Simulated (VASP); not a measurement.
# NbP (I4_1md) in VASP: notebook

The runs below take NbP through single point, with RPBE, revPBE, BLYP, PBE.

Program: VASP 6.6.1. These are calculated values, not measurements. Logs are shortened: lines on timing, memory, paths and dates and some standing lists are left out, and cuts for length are marked.

### Step 1. The cell of the first run

The structure is tetragonal, space group I4_1md (No. 109). Conventional cell: a = 3.350 Å, b = 3.350 Å, c = 11.480 Å, α = 90.00°, β = 90.00°, γ = 90.00°. Within 3.4 Å of Nb (site symmetry 2mm) lie 6 P at 2.55 Å and 8 Nb at 3.32 to 3.35 Å. Within 3.4 Å of P (site symmetry 2mm) lie 6 Nb at 2.55 Å and 8 P at 3.32 to 3.35 Å.

### Step 2. Single point, RPBE

Input file INCAR:

```
SYSTEM = NbP
ALGO = Normal
EDIFF = 1E-6
ENCUT = 520
GGA = RP
ISIF = 2
ISMEAR = -1
LASPH = .True.
LCHARG = .False.
LREAL = .False.
LWAVE = .False.
NBANDS = 26
NELM = 80
PREC = Accurate
SIGMA = 0.05
```

Input file KPOINTS:

```
k-points
0
Gamma
  11 11 11
  0 0 0
```

Input file POSCAR:

```
NbP
1.0
   -1.6749232544      1.6749232544      5.7401081759
    1.6749232544     -1.6749232544      5.7401081759
    1.6749232544      1.6749232544     -5.7401081759
Nb P
2 2
Direct
    0.2498808000      0.7498808000      0.5000000000
    0.4998808000      0.4998808000      0.0000000000
    0.8327477700      0.3327477700      0.5000000000
    0.0827477700      0.0827477700      0.0000000000
```

Potentials or basis: VASP PAW PBE potentials, release 64 (Nb_sv, P).

Started as:

```
$ cat potpaw_PBE.64/Nb_sv/POTCAR potpaw_PBE.64/P/POTCAR > POTCAR
$ mpirun -np 1 vasp_std > vasp.out
```

OUTCAR:

```text
SYSTEM = NbP
   EDIFF = 1E-6
   ENCUT = 520
   GGA = RP
   ISIF = 2
   ISMEAR = -1
   LASPH = .True.
   LREAL = .False.
   NELM = 80
   PREC = Accurate

 ion  position               nearest neighbor table
   1  0.250  0.750  0.500-   4 2.55   4 2.55   3 2.55   3 2.55   3 2.55   3 2.55
   2  0.500  0.500  0.000-   3 2.55   3 2.55   4 2.55   4 2.55   4 2.55   4 2.55
   3  0.833  0.333  0.500-   2 2.55   2 2.55   1 2.55   1 2.55   1 2.55   1 2.55
   4  0.083  0.083  0.000-   1 2.55   1 2.55   2 2.55   2 2.55   2 2.55   2 2.55

  LATTYP: Found a body centered tetragonal cell.
 ALAT       =     3.3498465088
 C/A-ratio  =     3.4270872775

  Lattice vectors:

 A1 = (  -1.6749232544,   1.6749232544,   5.7401081759)
 A2 = (   1.6749232544,  -1.6749232544,   5.7401081759)
 A3 = (   1.6749232544,   1.6749232544,  -5.7401081759)

Analysis of symmetry for initial positions (statically):
=====================================================================
 Subroutine PRICEL returns:
 Original cell was already a primitive cell.

 Routine SETGRP: Setting up the symmetry group for a
 body centered tetragonal supercell.

 Subroutine GETGRP returns: Found  8 space group operations
 (whereof  4 operations were pure point group operations)
 out of a pool of 16 trial point group operations.

The static configuration has the point symmetry C_2v.
 The point group associated with its full space group is C_4v.

Analysis of symmetry for dynamics (positions and initial velocities):
=====================================================================
 Subroutine PRICEL returns:
 Original cell was already a primitive cell.

 Routine SETGRP: Setting up the symmetry group for a
 body centered tetragonal supercell.

 Subroutine GETGRP returns: Found  8 space group operations
 (whereof  4 operations were pure point group operations)
 out of a pool of 16 trial point group operations.

The dynamic configuration has the point symmetry C_2v.
 The point group associated with its full space group is C_4v.

 Subroutine INISYM returns: Found  8 space group operations
 (whereof  4 operations are pure point group operations),
 and found     1 'primitive' translations

----------------------------------------------------------------------------------------

                                     Primitive cell

  volume of cell :      64.4125

  direct lattice vectors                    reciprocal lattice vectors
    -1.674923254  1.674923254  5.740108176     0.000000000  0.298521140  0.087106372
     1.674923254 -1.674923254  5.740108176     0.298521140  0.000000000  0.087106372
     1.674923254  1.674923254 -5.740108176     0.298521140  0.298521140  0.000000000

  length of vectors
     6.209635874  6.209635874  6.209635874     0.310970081  0.310970081  0.422172645

  position of ions in fractional coordinates (direct lattice)
     0.249880800  0.749880800  0.500000000
     0.499880800  0.499880800  0.000000000
     0.832747770  0.332747770  0.500000000
     0.082747770  0.082747770  0.000000000

  ion indices of the primitive-cell ions
   primitive index   ion index
                 1           1
                 2           2
                 3           3
                 4           4

----------------------------------------------------------------------------------------

 KPOINTS: k-points

Automatic generation of k-mesh.
 Grid dimensions read from file:
 generate k-points for:   11   11   11

 Generating k-lattice:

  Cartesian coordinates                     Fractional coordinates (reciprocal lattice)
     0.000000000  0.027138285  0.007918761     0.090909091  0.000000000 -0.000000000
     0.027138285  0.000000000  0.007918761     0.000000000  0.090909091 -0.000000000
     0.027138285  0.027138285  0.000000000     0.000000000  0.000000000  0.090909091

  Length of vectors
     0.028270007  0.028270007  0.038379331

  Shift w.r.t. Gamma in fractional coordinates (k-lattice)
     0.000000000  0.000000000  0.000000000

 Subroutine IBZKPT returns following result:
 ===========================================

 Found    126 irreducible k-points:

 Following reciprocal coordinates:
            Coordinates               Weight
  0.000000  0.000000  0.000000      1.000000
  0.090909  0.000000 -0.000000      8.000000
  0.181818 -0.000000  0.000000      8.000000
  0.272727 -0.000000  0.000000      8.000000
  0.363636 -0.000000  0.000000      8.000000
  0.454545  0.000000  0.000000      8.000000
[... 16 lines left out ...]
 -0.272727  0.181818  0.000000     16.000000
 -0.181818  0.181818  0.000000      4.000000
 [... further k-points ...]
   k-points           NKPTS =    126   k-points in BZ     NKDIM =    126   number of bands    NBANDS=     26
   number of dos      NEDOS =    301   number of ions     NIONS =      4
   total plane-waves  NPLWV = 110592
   dimension x,y,z NGX =    48 NGY =   48 NGZ =   48
   dimension x,y,z NGXF=    96 NGYF=   96 NGZF=   96
   ions per type =               2   2
   NGX,Y,Z   is equivalent  to a cutoff of  12.85, 12.85, 12.85 a.u.
   NGXF,Y,Z  is equivalent  to a cutoff of  25.70, 25.70, 25.70 a.u.
 SYSTEM =  NbP
   PREC   = accura    normal or accurate (medium, high low for compatibility)
   ISTART =      0    job   : 0-new  1-cont  2-samecut
   ICHARG =      2    charge: 1-file 2-atom 10-const
   ISPIN  =      1    spin polarized calculation?
   LNONCOLLINEAR =      F non collinear calculations
   LSORBIT =      F    spin-orbit coupling
   LASPH  =      T    aspherical Exc in radial PAW
   ENCUT  =  520.0 eV  38.22 Ry    6.18 a.u.  11.55 11.55 11.55*2*pi/ulx,y,z
   NELM   =     80;   NELMIN=  2; NELMDL= -5     # of ELM steps
   EDIFF  = 0.1E-05   stopping-criterion for ELM
   LREAL  =      F    real-space projection
   EDIFFG = 0.1E-04   stopping-criterion for IOM
   NSW    =      0    number of steps for IOM
   IBRION =     -1    ionic relax: 0-MD 1-quasi-New 2-CG
   NFREE  =      0    steps in history (QN), initial steepest desc. (CG)
   ISIF   =      2    stress and relaxation
   ISYM   =      2    0-nonsym 1-usesym 2-fastsym
   POTIM  = 0.5000    time-step for ionic-motion
   TEBEG  =    0.0;   TEEND  =   0.0 temperature during run
   PSTRESS=    0.0 pullay stress
   NELECT =      36.0000    total number of electrons
   NUPDOWN=      -1.0000    fix difference up-down
   EMIN   =  10.00;   EMAX   =-10.00  energy-range for DOS
   EFERMI =   0.00;   METHOD = LEGACY
   ISMEAR =    -1;   SIGMA  =   0.05  broadening in eV -4-tet -1-fermi 0-gaus
   EFERMI_NEDOS =   21; number of points for ismear=-14 and -15
   IALGO  =     38    algorithm
   IMIX   =      4    mixing-type and parameters
     AMIX     =   0.40;   BMIX     =  1.00
     AMIX_MAG =   1.60;   BMIX_MAG =  1.00
  volume/ion in A,a.u.               =      16.10       108.67
  Fermi-wavevector in a.u.,A,eV,Ry     =   1.348504  2.548304 24.741706  1.818464
  Thomas-Fermi vector in A             =   2.476168
   LORBIT       =      0    0 simple, 1 ext, 2 COOP (PROOUT), +10 PAW based schemes
   GGA     = RP    functional components
   LHFCALC =     F    Hartree Fock is set to
   AEXX    =    0.0000 exact exchange contribution
   IVDW    =     0    specifies the selected vdW correction
   LEPSILON=     F    determine dielectric tensor
   LRPA    =     F    only Hartree local field effects (RPA)
 non-spin polarized calculation
  energy-cutoff  :      520.00
  volume of cell :       64.41
 maximum number of plane-waves:      1751
 NGX is ok and might be reduce to    48
   NGX = 23   NGY = 23   NGZ = 23

 number of electron      35.9999999 magnetization

 Free energy of the ion-electron system (eV)
  ---------------------------------------------------
  ext. energy  EPLUGINS =         0.00000000
  ---------------------------------------------------
  free energy    TOTEN  =       -33.49492017 eV

  energy without entropy =      -33.48934364  energy(sigma->0) =      -33.49213191

 E-fermi :  10.6363     XC(G=0): -11.9387

 val. band max:       10.6243001506   @ k =  -0.0909   0.4545   0.0909
 cond. band min:      10.6603377666   @ k =  -0.0909  -0.4545   0.0909
 fundamental gap:      0.0360376160
 Fermi energy:        10.6363089474

 k-point     1 :       0.0000    0.0000    0.0000
  band No.  band energies     occupation
      1     -44.3379      2.00000
      2     -44.3012      2.00000
      3     -20.5953      2.00000
      4     -20.3959      2.00000
      5     -20.3959      2.00000
      6     -20.2567      2.00000
[... 18 lines left out ...]
     25      14.7009      0.00000
     26      14.7009      0.00000

 k-point     2 :       0.0909    0.0000   -0.0000
  band No.  band energies     occupation
      1     -44.3360      2.00000
      2     -44.3004      2.00000
      3     -20.5879      2.00000
      4     -20.4176      2.00000
      5     -20.3942      2.00000
      6     -20.2785      2.00000
[... 18 lines left out ...]
     25      14.7221      0.00000
     26      15.0899      0.00000

 k-point     3 :       0.1818   -0.0000    0.0000
  band No.  band energies     occupation
      1     -44.3307      2.00000
      2     -44.2985      2.00000
      3     -20.5708      2.00000
      4     -20.4720      2.00000
      5     -20.3895      2.00000
      6     -20.3322      2.00000
[... 18 lines left out ...]
     25      15.1331      0.00000
     26      15.9131      0.00000

 k-point     4 :       0.2727   -0.0000    0.0000
  band No.  band energies     occupation
      1     -44.3235      2.00000
      2     -44.2961      2.00000
      3     -20.5816      2.00000
      4     -20.5092      2.00000
      5     -20.3958      2.00000
      6     -20.3833      2.00000
[... 18 lines left out ...]
     25      15.3629      0.00000
     26      16.6506      0.00000
[... 496 lines left out ...]
      1     -44.3115      2.00000
      2     -44.2897      2.00000
      3     -20.6265      2.00000
      4     -20.5013      2.00000
      5     -20.4520      2.00000
      6     -20.4261      2.00000
[... 18 lines left out ...]
     25      15.2356      0.00000
     26      16.8451      0.00000

 k-point    23 :      -0.2727    0.1818    0.0000
  band No.  band energies     occupation
      1     -44.3183      2.00000
      2     -44.2915      2.00000
      3     -20.5698      2.00000
      4     -20.5077      2.00000
      5     -20.4502      2.00000
      6     -20.3897      2.00000
[... 18 lines left out ...]
     25      15.2995      0.00000
     26      16.4216      0.00000

 k-point    24 :      -0.1818    0.1818    0.0000
  band No.  band energies     occupation
      1     -44.3249      2.00000
      2     -44.2944      2.00000
      3     -20.5588      2.00000
      4     -20.4753      2.00000
      5     -20.4512      2.00000
      6     -20.3316      2.00000
[... 18 lines left out ...]
     25      14.8088      0.00000
     26      16.0208      0.00000

 [... further k-points ...]

------------------------ aborting loop because EDIFF is reached ----------------------------------------

  FORCE on cell =-STRESS in cart. coord.  units (eV):
  Direction    XX          YY          ZZ          XY          YZ          ZX
  --------------------------------------------------------------------------------------
  -------------------------------------------------------------------------------------
  Total        0.4567595      0.4567595      0.2514800      0.0000000      0.0000000      0.0000000
  in kB       11.3613073     11.3613073      6.2552436      0.0000000      0.0000000      0.0000000
  external PRESSURE =       9.6592860 kB  Pullay stress =       0.0000000 kB

 VOLUME and BASIS-vectors are now :
 -----------------------------------------------------------------------------
  energy-cutoff  :      520.00
  volume of cell :       64.41
      direct lattice vectors                 reciprocal lattice vectors
    -1.674923254  1.674923254  5.740108176     0.000000000  0.298521140  0.087106372
     1.674923254 -1.674923254  5.740108176     0.298521140  0.000000000  0.087106372
     1.674923254  1.674923254 -5.740108176     0.298521140  0.298521140  0.000000000

 POSITION                                       TOTAL-FORCE (eV/Angst)
 -----------------------------------------------------------------------------------
      1.67492      0.00000      2.86869         0.000000      0.000000      0.013769
      0.00000      0.00000      5.73874         0.000000      0.000000      0.013769
      0.00000      1.67492      3.82002        -0.000000     -0.000000     -0.013769
      0.00000      0.00000      0.94996        -0.000000     -0.000000     -0.013769
 -----------------------------------------------------------------------------------
    total drift:                               -0.000000     -0.000000      0.000173

  FREE ENERGIE OF THE ION-ELECTRON SYSTEM (eV)
  ---------------------------------------------------
  free  energy   TOTEN  =       -33.4949201728 eV

  energy  without entropy=      -33.4893436432  energy(sigma->0) =      -33.49213191
```

It took 13 min on 1 thread of Intel Xeon 8259CL, shared host; peak memory 0.44 GiB.

Results:

```
Free energy            : -33.4949 eV
Pressure               : 1.0 GPa
Largest force          : 0.014 eV/Å
Band gap on the k mesh : zero (filled and empty bands touch)
```

Forces in eV/Å, atoms in the order of the input:
```
Nb   0.000  0.000  0.014
Nb   0.000  0.000  0.014
P    0.000  0.000 -0.014
P    0.000  0.000 -0.014
```

Stress tensor (GPa, compression positive):
```
1.14 0.00 0.00
0.00 1.14 0.00
0.00 0.00 0.63
```

Caveat: the PAW data sets were made with another functional, which shifts forces and pressure a little.

### Step 3. Single point, revPBE

Input file INCAR:

```
PREC     = Accurate       # precision mode
ENCUT    = 520            # plane-wave cutoff, eV
EDIFF    = 1E-6           # SCF threshold, eV
ISMEAR   = -1             # smearing method
SIGMA    = 0.05           # smearing width, eV
LREAL    = F              # projectors in reciprocal space
LASPH    = T              # aspherical terms in the spheres
NELM     = 80             # most SCF steps
ALGO     = Normal         # electronic algorithm
ISIF     = 2              # what is computed and relaxed
LWAVE    = F              # write WAVECAR
LCHARG   = F              # write CHGCAR
GGA      = RE             # functional
NBANDS   = 26             # bands
```

Input file KPOINTS:

```
Automatic mesh
0
Gamma
  11 11 11
```

POSCAR is that of step 2.

Potentials or basis: VASP PAW PBE potentials, release 64 (Nb_sv, P).

Started as:

```
$ cat potpaw_PBE.64/Nb_sv/POTCAR potpaw_PBE.64/P/POTCAR > POTCAR
$ mpirun -np 1 vasp_std > vasp.out
```

It took 14 min on 1 thread of Intel Xeon 8259CL, shared host; peak memory 0.44 GiB.

Results (log left out):

```yaml
Free_energy: -33.8237 eV
Pressure: 0.3 GPa
Largest_force: 0.014 eV/Å
Band_gap_on_the_k_mesh: zero (filled and empty bands touch)
```

Forces in eV/Å, atoms in the order of the input:
```
Nb   0.000  0.000  0.014
Nb   0.000  0.000  0.014
P    0.000  0.000 -0.014
P    0.000  0.000 -0.014
```

Stress tensor (GPa, compression positive):
```
 0.45  0.00  0.00
 0.00  0.45  0.00
 0.00  0.00 -0.02
```

Levels at points of the mesh, in eV from the Fermi level:
| k point | band 14 | band 15 | band 16 | band 17 | band 18 | band 19 | band 20 | band 21 | band 22 | band 23 |
| --- | --- | --- | --- | --- | --- | --- | --- | --- | --- | --- |
| (0.00, 0.00, 0.00) | -2.23 | -2.12 | -1.70 | -1.36 | -1.36 | 0.83 | 1.59 | 2.64 | 3.13 | 3.13 |

Caveat: the PAW data sets were made with another functional, which shifts forces and pressure a little.

### Step 4. Single point, BLYP

Input file INCAR:

```
  PREC = Accurate
  ENCUT = 520
  EDIFF = 1E-6
  ISMEAR = -1
  SIGMA = 0.05
  LREAL = False
  LASPH = True
  NELM = 60
  ALGO = Normal
  ISIF = 2
  LWAVE = False
  LCHARG = True
  GGA = B5
  ALDAX = 1.0
  AGGAX = 1.0
  AGGAC = 1.0
  ALDAC = 0.0
  LELF = True
  LVHAR = True
  NBANDS = 26
```

Input file KPOINTS:

```
regular mesh
0
Gamma
  11 11 11
```

POSCAR is that of step 3.

Started as:

```
$ cat potpaw_PBE.64/Nb_sv/POTCAR potpaw_PBE.64/P/POTCAR > POTCAR
$ mpirun -np 1 vasp_std > vasp.out
```

It took 14 min on 1 thread of Intel Xeon 8259CL, shared host; peak memory 0.44 GiB.

The run converged. Its results:

```yaml
Free_energy: -30.5828 eV
Pressure: 7.7 GPa
Largest_force: 0.008 eV/Å
Band_gap_on_the_k_mesh: zero (filled and empty bands overlap)
```

Forces on the atoms (eV/Å):
```
Nb   0.000  0.000  0.008
Nb   0.000  0.000  0.008
P    0.000  0.000 -0.008
P    0.000  0.000 -0.008
```

Levels at points of the mesh, in eV from the Fermi level:
| k point | band 15 | band 16 | band 17 | band 18 | band 19 | band 20 | band 21 | band 22 |
| --- | --- | --- | --- | --- | --- | --- | --- | --- |
| (0.00, 0.00, 0.00) | -2.02 | -1.66 | -1.37 | -1.37 | 0.80 | 1.55 | 2.62 | 3.08 |

Caveat: the cell stands under pressure; the PAW data sets were made with another functional, which shifts forces and pressure a little.

### Step 5. Single point, PBE

Input file INCAR:

```
PREC = Accurate ; ENCUT = 520
EDIFF = 1E-6 ; ISMEAR = 0
SIGMA = 0.012 ; LREAL = False
LASPH = True ; NELM = 100
ALGO = Normal ; ISIF = 2
LWAVE = False ; LCHARG = False
GGA = PE ; NBANDS = 26
```

KPOINTS is that of step 4.

POSCAR is that of step 4.

Started as:

```
$ cat potpaw_PBE.64/Nb_sv/POTCAR potpaw_PBE.64/P/POTCAR > POTCAR
$ mpirun -np 1 vasp_std > vasp.out
```

Wall time 12 min (1 thread of Intel Xeon 8259CL, shared host); peak memory 0.44 GiB.

It converged, with:

| Quantity | Value |
| --- | --- |
| Free energy | -35.3132 eV |
| Pressure | -1.5 GPa |
| Largest force | 0.018 eV/Å |
| Band gap on the k mesh | zero (filled and empty bands touch) |

Forces in eV/Å, atoms in the order of the input:
```
Nb   0.000  0.000  0.018
Nb   0.000  0.000  0.018
P    0.000  0.000 -0.018
P    0.000  0.000 -0.018
```

Stress tensor (GPa, compression positive):
```
-1.33  0.00  0.00
 0.00 -1.33  0.00
 0.00  0.00 -1.73
```

Levels at points of the mesh, in eV from the Fermi level:
| k point | band 14 | band 15 | band 16 | band 17 | band 18 | band 19 | band 20 | band 21 | band 22 | band 23 |
| --- | --- | --- | --- | --- | --- | --- | --- | --- | --- | --- |
| (0.00, 0.00, 0.00) | -2.22 | -2.11 | -1.70 | -1.35 | -1.35 | 0.84 | 1.60 | 2.65 | 3.14 | 3.14 |

[end of part 1 of 2]
